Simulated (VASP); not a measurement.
# YSi2 (P6/mmm) in VASP: single point with LDA

Aim: the single point of YSi2 with LDA.

All numbers are computed with VASP 6.6.1; they aren't measurements. Logs are shortened: lines on timing, memory, paths and dates and some standing lists are left out, and cuts for length are marked.

**1. The cell of the first run**

It takes space group P6/mmm (No. 191, hexagonal). The conventional cell has a = 3.820 Å, b = 3.820 Å, c = 4.122 Å, α = 90.00°, β = 90.00°, γ = 120.00°. Within 4.2 Å of Y (site symmetry 6/mmm) lie 12 Si at 3.02 Å and 8 Y at 3.82 to 4.12 Å. Within 2.9 Å of Si (site symmetry -6m2) lie 3 Si at 2.21 Å.

**2. Single point, LDA**

File INCAR:

```
SYSTEM = YSi2
PREC = Accurate ; ENCUT = 500
EDIFF = 1E-6 ; ISMEAR = 0
SIGMA = 0.1 ; LREAL = .FALSE.
LASPH = .TRUE. ; NELM = 120
ALGO = Normal ; ISIF = 2
LWAVE = .FALSE. ; LCHARG = .TRUE.
LELF = .TRUE. ; LVHAR = .TRUE.
NBANDS = 16 ; GGA_COMPAT = .FALSE.
```

File KPOINTS:

```
regular mesh
0
G
  9 9 9
  0 0 0
```

File POSCAR:

```
YSi2
1.0
    3.8197500128      0.0000000000      0.0000000000
   -1.9098750064      3.3080005472      0.0000000000
    0.0000000000      0.0000000000      4.1216094765
Y Si
1 2
Direct
    0.0000000000      0.0000000000      0.0000000000
    0.3333333333      0.6666666667      0.5000000000
    0.6666666667      0.3333333333      0.5000000000
```

Potentials or basis: VASP PAW LDA potentials, release 64 (Y_sv, Si).

Command:

```sh
$ cat potpaw_LDA.64/Y_sv/POTCAR potpaw_LDA.64/Si/POTCAR > POTCAR
$ mpirun -np 1 vasp_std > vasp.out
```

OUTCAR:

```text
SYSTEM = YSi2
   PREC = Accurate
   ENCUT = 500
   EDIFF = 1E-6
   ISMEAR = 0
   LREAL = .FALSE.
   LASPH = .TRUE.
   NELM = 120
   ISIF = 2

 ion  position               nearest neighbor table
   1  0.000  0.000  0.000-   2 3.02   3 3.02   2 3.02   3 3.02   3 3.02   3 3.02   2 3.02   2 3.02
                             3 3.02   3 3.02   2 3.02   2 3.02
   2  0.333  0.667  0.500-   3 2.21   3 2.21   3 2.21   1 3.02   1 3.02   1 3.02   1 3.02   1 3.02
                             1 3.02
   3  0.667  0.333  0.500-   2 2.21   2 2.21   2 2.21   1 3.02   1 3.02   1 3.02   1 3.02   1 3.02
                             1 3.02

  LATTYP: Found a hexagonal cell.
 ALAT       =     3.8197500128
 C/A-ratio  =     1.0790259736

  Lattice vectors:

 A1 = (   3.8197500128,   0.0000000000,   0.0000000000)
 A2 = (  -1.9098750064,   3.3080005472,   0.0000000000)
 A3 = (   0.0000000000,   0.0000000000,   4.1216094765)

Analysis of symmetry for initial positions (statically):
=====================================================================
 Subroutine PRICEL returns:
 Original cell was already a primitive cell.

 Routine SETGRP: Setting up the symmetry group for a
 hexagonal supercell.

 Subroutine GETGRP returns: Found 24 space group operations
 (whereof 24 operations were pure point group operations)
 out of a pool of 24 trial point group operations.

The static configuration has the point symmetry D_6h.

Analysis of symmetry for dynamics (positions and initial velocities):
=====================================================================
 Subroutine PRICEL returns:
 Original cell was already a primitive cell.

 Routine SETGRP: Setting up the symmetry group for a
 hexagonal supercell.

 Subroutine GETGRP returns: Found 24 space group operations
 (whereof 24 operations were pure point group operations)
 out of a pool of 24 trial point group operations.

The dynamic configuration has the point symmetry D_6h.

 Subroutine INISYM returns: Found 24 space group operations
 (whereof 24 operations are pure point group operations),
 and found     1 'primitive' translations

----------------------------------------------------------------------------------------

                                     Primitive cell

  volume of cell :      52.0796

  direct lattice vectors                    reciprocal lattice vectors
     3.819750013  0.000000000  0.000000000     0.261797237  0.151148705  0.000000000
    -1.909875006  3.308000547  0.000000000     0.000000000  0.302297411  0.000000000
     0.000000000  0.000000000  4.121609476     0.000000000  0.000000000  0.242623666

  length of vectors
     3.819750013  3.819750013  4.121609476     0.302297411  0.302297411  0.242623666

  position of ions in fractional coordinates (direct lattice)
     0.000000000  0.000000000  0.000000000
     0.333333333  0.666666667  0.500000000
     0.666666667  0.333333333  0.500000000

  ion indices of the primitive-cell ions
   primitive index   ion index
                 1           1
                 2           2
                 3           3

----------------------------------------------------------------------------------------

 KPOINTS: regular mesh

Automatic generation of k-mesh.
 Grid dimensions read from file:
 generate k-points for:    9    9    9

 Generating k-lattice:

  Cartesian coordinates                     Fractional coordinates (reciprocal lattice)
     0.029088582  0.016794301  0.000000000     0.111111111  0.000000000  0.000000000
     0.000000000  0.033588601  0.000000000     0.000000000  0.111111111  0.000000000
     0.000000000  0.000000000  0.026958185     0.000000000  0.000000000  0.111111111

  Length of vectors
     0.033588601  0.033588601  0.026958185

  Shift w.r.t. Gamma in fractional coordinates (k-lattice)
     0.000000000  0.000000000  0.000000000

 Subroutine IBZKPT returns following result:
 ===========================================

 Found     60 irreducible k-points:

 Following reciprocal coordinates:
            Coordinates               Weight
  0.000000  0.000000  0.000000      1.000000
  0.111111 -0.000000  0.000000      6.000000
  0.222222 -0.000000  0.000000      6.000000
  0.333333 -0.000000  0.000000      6.000000
  0.444444 -0.000000  0.000000      6.000000
  0.111111  0.111111  0.000000      6.000000
[... 16 lines left out ...]
  0.333333  0.222222  0.111111     24.000000
  0.333333  0.333333  0.111111      4.000000
 [... further k-points ...]
   k-points           NKPTS =     60   k-points in BZ     NKDIM =     60   number of bands    NBANDS=     16
   number of dos      NEDOS =    301   number of ions     NIONS =      3
   total plane-waves  NPLWV =  23520
   dimension x,y,z NGX =    28 NGY =   28 NGZ =   30
   dimension x,y,z NGXF=    56 NGYF=   56 NGZF=   60
   ions per type =               1   2
   NGX,Y,Z   is equivalent  to a cutoff of  12.19, 12.19, 12.10 a.u.
   NGXF,Y,Z  is equivalent  to a cutoff of  24.37, 24.37, 24.20 a.u.
 SYSTEM =  YSi2
   PREC   = accura    normal or accurate (medium, high low for compatibility)
   ISTART =      0    job   : 0-new  1-cont  2-samecut
   ICHARG =      2    charge: 1-file 2-atom 10-const
   ISPIN  =      1    spin polarized calculation?
   LNONCOLLINEAR =      F non collinear calculations
   LSORBIT =      F    spin-orbit coupling
   LASPH  =      T    aspherical Exc in radial PAW
   ENCUT  =  500.0 eV  36.75 Ry    6.06 a.u.   6.96  6.96  7.51*2*pi/ulx,y,z
   NELM   =    120;   NELMIN=  2; NELMDL= -5     # of ELM steps
   EDIFF  = 0.1E-05   stopping-criterion for ELM
   LREAL  =      F    real-space projection
   EDIFFG = 0.1E-04   stopping-criterion for IOM
   NSW    =      0    number of steps for IOM
   IBRION =     -1    ionic relax: 0-MD 1-quasi-New 2-CG
   NFREE  =      0    steps in history (QN), initial steepest desc. (CG)
   ISIF   =      2    stress and relaxation
   ISYM   =      2    0-nonsym 1-usesym 2-fastsym
   POTIM  = 0.5000    time-step for ionic-motion
   TEBEG  =    0.0;   TEEND  =   0.0 temperature during run
   PSTRESS=    0.0 pullay stress
   NELECT =      19.0000    total number of electrons
   NUPDOWN=      -1.0000    fix difference up-down
   EMIN   =  10.00;   EMAX   =-10.00  energy-range for DOS
   EFERMI =   0.00;   METHOD = LEGACY
   ISMEAR =     0;   SIGMA  =   0.10  broadening in eV -4-tet -1-fermi 0-gaus
   EFERMI_NEDOS =   21; number of points for ismear=-14 and -15
   IALGO  =     38    algorithm
   IMIX   =      4    mixing-type and parameters
     AMIX     =   0.40;   BMIX     =  1.00
     AMIX_MAG =   1.60;   BMIX_MAG =  1.00
  volume/ion in A,a.u.               =      17.36       117.15
  Fermi-wavevector in a.u.,A,eV,Ry     =   1.169778  2.210561 18.617959  1.368381
  Thomas-Fermi vector in A             =   2.306246
   LORBIT       =      0    0 simple, 1 ext, 2 COOP (PROOUT), +10 PAW based schemes
   GGA     = CA    functional components
   LHFCALC =     F    Hartree Fock is set to
   AEXX    =    0.0000 exact exchange contribution
   IVDW    =     0    specifies the selected vdW correction
   LEPSILON=     F    determine dielectric tensor
   LRPA    =     F    only Hartree local field effects (RPA)
 non-spin polarized calculation
 Gauss-broadening in eV      SIGMA  =   0.10
  energy-cutoff  :      500.00
  volume of cell :       52.08
 maximum number of plane-waves:      1333
 NGX is ok and might be reduce to    28

 number of electron      18.9999998 magnetization

 Free energy of the ion-electron system (eV)
  ---------------------------------------------------
  ext. energy  EPLUGINS =         0.00000000
  ---------------------------------------------------
  free energy    TOTEN  =       -20.49457441 eV

  energy without entropy =      -20.48849352  energy(sigma->0) =      -20.49153397

 E-fermi :   7.9673     XC(G=0): -11.1003

 val. band max:        7.9653070380   @ k =   0.1111  -0.0000   0.4444
 cond. band min:       8.0541932158   @ k =   0.1111   0.1111   0.4444
 fundamental gap:      0.0888861777
 Fermi energy:         7.9672919913

 k-point     1 :       0.0000    0.0000    0.0000
  band No.  band energies     occupation
      1     -34.3310      2.00000
      2     -14.5840      2.00000
      3     -14.4026      2.00000
      4     -14.4026      2.00000
      5      -5.0322      2.00000
      6       4.5662      2.00000
[... 8 lines left out ...]
     15      11.2992      0.00000
     16      11.2992      0.00000

 k-point     2 :       0.1111   -0.0000    0.0000
  band No.  band energies     occupation
      1     -34.3283      2.00000
      2     -14.5775      2.00000
      3     -14.4419      2.00000
      4     -14.4110      2.00000
      5      -4.8548      2.00000
      6       3.6578      2.00000
[... 8 lines left out ...]
     15      11.2462      0.00000
     16      11.6839      0.00000

 k-point     3 :       0.2222   -0.0000    0.0000
  band No.  band energies     occupation
      1     -34.3214      2.00000
      2     -14.5609      2.00000
      3     -14.5391      2.00000
      4     -14.4321      2.00000
      5      -4.3396      2.00000
      6       2.0661      2.00000
[... 8 lines left out ...]
     15      11.4967      0.00000
     16      12.7332      0.00000

 k-point     4 :       0.3333   -0.0000    0.0000
  band No.  band energies     occupation
      1     -34.3136      2.00000
      2     -14.6460      2.00000
      3     -14.5419      2.00000
      4     -14.4559      2.00000
      5      -3.5324      2.00000
      6       0.4733      2.00000
[... 8 lines left out ...]
     15      13.6615      0.00000
     16      13.8788      0.00000
[... 324 lines left out ...]
 k-point    22 :       0.2222    0.2222    0.1111
  band No.  band energies     occupation
      1     -34.3096      2.00000
      2     -14.6466      2.00000
      3     -14.5495      2.00000
      4     -14.5077      2.00000
      5      -3.0485      2.00000
      6       0.2705      2.00000
[... 8 lines left out ...]
     15      12.3647      0.00000
     16      14.1256      0.00000

 k-point    23 :       0.3333    0.2222    0.1111
  band No.  band energies     occupation
      1     -34.3057      2.00000
      2     -14.6688      2.00000
      3     -14.5494      2.00000
      4     -14.5390      2.00000
      5      -2.1431      2.00000
      6      -0.7547      2.00000
[... 8 lines left out ...]
     15      12.8555      0.00000
     16      14.1582      0.00000

 k-point    24 :       0.3333    0.3333    0.1111
  band No.  band energies     occupation
      1     -34.3044      2.00000
      2     -14.6205      2.00000
      3     -14.6205      2.00000
      4     -14.5356      2.00000
      5      -1.3551      2.00000
      6      -1.3551      2.00000
[... 8 lines left out ...]
     15      13.1926      0.00000
     16      14.2200      0.00000

 [... further k-points ...]

------------------------ aborting loop because EDIFF is reached ----------------------------------------

  FORCE on cell =-STRESS in cart. coord.  units (eV):
  Direction    XX          YY          ZZ          XY          YZ          ZX
  --------------------------------------------------------------------------------------
  -------------------------------------------------------------------------------------
  Total        4.2599983      4.2599983     -1.0886704      0.0000000      0.0000000      0.0000000
  in kB      131.0547159    131.0547159    -33.4918892      0.0000000      0.0000000      0.0000000
  external PRESSURE =      76.2058476 kB  Pullay stress =       0.0000000 kB

 VOLUME and BASIS-vectors are now :
 -----------------------------------------------------------------------------
  energy-cutoff  :      500.00
  volume of cell :       52.08
      direct lattice vectors                 reciprocal lattice vectors
     3.819750013  0.000000000  0.000000000     0.261797237  0.151148705  0.000000000
    -1.909875006  3.308000547  0.000000000     0.000000000  0.302297411  0.000000000
     0.000000000  0.000000000  4.121609476     0.000000000  0.000000000  0.242623666

 POSITION                                       TOTAL-FORCE (eV/Angst)
 -----------------------------------------------------------------------------------
      0.00000      0.00000      0.00000         0.000000     -0.000000      0.000000
     -0.00000      2.20533      2.06080         0.000000     -0.000000      0.000000
      1.90988      1.10267      2.06080        -0.000000      0.000000      0.000000
 -----------------------------------------------------------------------------------
    total drift:                               -0.000000      0.000000      0.000000

  FREE ENERGIE OF THE ION-ELECTRON SYSTEM (eV)
  ---------------------------------------------------
  free  energy   TOTEN  =       -20.4945744127 eV

  energy  without entropy=      -20.4884935215  energy(sigma->0) =      -20.49153397
```

It used 48 s of CPU time on 1 thread of Intel Xeon 8481C (shared host).

What came out:

- Free energy: -20.4946 eV
- Pressure: 7.6 GPa
- Band gap on the k mesh: zero (an odd number of electrons rules out a gap without spin polarisation)

Stress tensor (GPa, compression positive):
```
13.11  0.00  0.00
 0.00 13.11  0.00
 0.00  0.00 -3.35
```

Caveat: the stress differs along the axes, from -3 to 13 GPa; an odd number of electrons without spin polarisation forces a metal; a magnetic or distorted state may lie lower.

The gap in the log of VASP goes by the Fermi energy; the results here count the filled bands.